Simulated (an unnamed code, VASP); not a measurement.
# Two plane-wave programs on BAs

INCAR

```
SYSTEM = BAs
PREC = Accurate ; ENCUT = 600
EDIFF = 1E-7 ; ISMEAR = -1
SIGMA = 0.05 ; LREAL = .False.
LASPH = .True. ; NELM = 100
ALGO = Normal ; ISIF = 3
LWAVE = .False. ; LCHARG = .False.
GGA = RP ; IBRION = 2
NSW = 60 ; EDIFFG = -0.01
```

Contents of KPOINTS:

```
Automatic mesh
0
Gamma
  12 8 6
  0 0 0
```

Contents of POSCAR:

```
BAs
1.0
    2.1275493300      0.0000000000      0.0000000000
    0.0000000000      3.1740629400      0.0000000000
    0.0000000000      0.0000000000      4.9509801800
B As
1 1
Direct
    0.0000000000      0.5000000000      0.0000000000
    0.5000000000      0.5000000000      0.5000000000
```

input.yaml

```yaml
crystal:
  lattice:
    - [2.12754933, 0.0, 0.0]
    - [0.0, 3.17406294, 0.0]
    - [0.0, 0.0, 4.95098018]
  atoms:
    - { symbol: B, position: [0.0, 0.5, 0.0] }
    - { symbol: As, position: [0.5, 0.5, 0.5] }
hamiltonian:
  xc: rpbe
  pseudopotentials: { kind: paw }
kpoints:
  mp_grid: { grid: [12, 8, 6] }
scf:
  occupations: { method: fermi_dirac, width: 0.05 }
output:
  forces: true
  stress: true
  eigenvalues: true
relax:
  f_tol: 0.01
  max_steps: 40
  cell: { stress_tol: 0.05 }
```

Alike in both runs: task relaxation of cell and atoms; functional RPBE; k mesh 12 × 8 × 6; occupations fermi-dirac, width 0.05 eV; no spin polarisation.

```csv
,VASP,unnamed code
version,VASP 6.6.1,unnamed code
potentials or method,"VASP PAW PBE potentials, release 64 (B, As)",unnamed-code PAW
plane-wave cutoff (eV),600,420
valence electrons in the cell,8,18
```

The unnamed code gave:

```
gap on the k mesh at the Fermi level, each at its own relaxed structure (eV) : none
relaxed volume (Å³/atom)                                                     : 13.22
relaxed cell length with the largest relative difference (Å)                 : 3.177
```

Task: Which values does VASP return?

Result: gap on the k mesh at the Fermi level, each at its own relaxed structure (eV): none; relaxed volume (Å³/atom): 13.24; relaxed cell length with the largest relative difference (Å): 3.180.

VASP's potentials were made for PBE, not for RPBE. A gap of «none» marks a metal or a gap that the smearing closes. VASP's potentials hold 8 valence electrons a cell and the unnamed code's 18, so a difference there can come from the potentials and not from the codes.

Noted on VASP's run: the volume moved by over 15 %. Noted on the unnamed code's run: the volume moved by over 15 %; the plane-wave basis is chosen anew once the cell has moved, so the energies of steps on either side of that aren't comparable.

How long it took:

|  | VASP | unnamed code |
| --- | --- | --- |
| wall time | not given | 50 s |
| run on | 1 core | 2 threads |
| processor | Intel Xeon Platinum 8259CL (Skylake/Cascade Lake) | Arm Neoverse V1 |
| launch command | `mpirun -np 1 vasp_std > vasp.out` | `dft run input.yaml --threads 2 --pin off --max-ram 5632MiB --backend cpu --events-out ev --progress --plain --runs-dir out` |

Each run was timed once on a host shared with other jobs, which can slow it. The unnamed code's time covers its whole relaxation, of 23 steps. The unnamed code was a development build. These times show the scale of the cost.
